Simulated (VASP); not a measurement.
Set up this calculation in VASP 6.6.1, as the native input.

| Property | Result |
| --- | --- |
| Task | single point |
| Functional | PBE |
| Potentials or basis | VASP PAW PBE potentials, release 64 (Zr_sv, O) |
| Cutoff | 520 eV |
| k mesh | 21 × 21 × 21 |
| Occupations | fermi-dirac, width 0.0612256 eV |
| Spin | no spin polarisation |
| Dipole correction | no |
| Further INCAR settings | ALGO = Normal; EDIFF = 1e-06; NBANDS = 67 |

The structure of Zr2O5 (cubic X2O5 type) lies in POSCAR:

```
Zr2O5
1.0
    5.3437897006      0.0000000000      0.0000000000
    0.0000000000      5.3437897006      0.0000000000
    0.0000000000      0.0000000000      5.3437897006
Zr O
4 10
Direct
    0.0000000000      0.0000000000      0.0000000000
    0.5000000000      0.5000000000      0.0000000000
    0.5000000000      0.0000000000      0.5000000000
    0.0000000000      0.5000000000      0.5000000000
    0.5000000000      0.0000000000      0.0000000000
    0.0000000000      0.5000000000      0.0000000000
    0.0000000000      0.0000000000      0.5000000000
    0.5000000000      0.5000000000      0.5000000000
    0.7500000000      0.7500000000      0.2500000000
    0.7500000000      0.2500000000      0.7500000000
    0.2500000000      0.7500000000      0.7500000000
    0.7500000000      0.2500000000      0.2500000000
    0.2500000000      0.7500000000      0.2500000000
    0.2500000000      0.2500000000      0.7500000000
```

These files were run (other wordings do the same):

INCAR

```
ALGO = Normal
EDIFF = 1E-6
ENCUT = 520
GGA = PE
ISIF = 2
ISMEAR = -1
KPAR = 4
LASPH = True
LCHARG = False
LREAL = False
LWAVE = False
NBANDS = 67
NELM = 100
PREC = Accurate
SIGMA = 0.06122561905347299
```

KPOINTS

```
k-points
0
Gamma
  21 21 21
```

Potentials or basis: VASP PAW PBE potentials, release 64 (Zr_sv, O).

The run is started by

```bash
$ cat potpaw_PBE.64/Zr_sv/POTCAR potpaw_PBE.64/O/POTCAR > POTCAR
$ mpirun -np 4 vasp_std > vasp.out
```

It gave:

| Item | Value |
| --- | --- |
| Pressure | -10.9 GPa |
| Band gap on the k mesh | zero (bands 54 and 55 overlap by 0.56 eV) |

Caveat: the cell stands under tension.

Wall time 10 min on 4 MPI ranks on Intel(R) Xeon(R) Platinum 8488C (Sapphire Rapids), on a shared host, peak memory 1.7 GiB a rank.
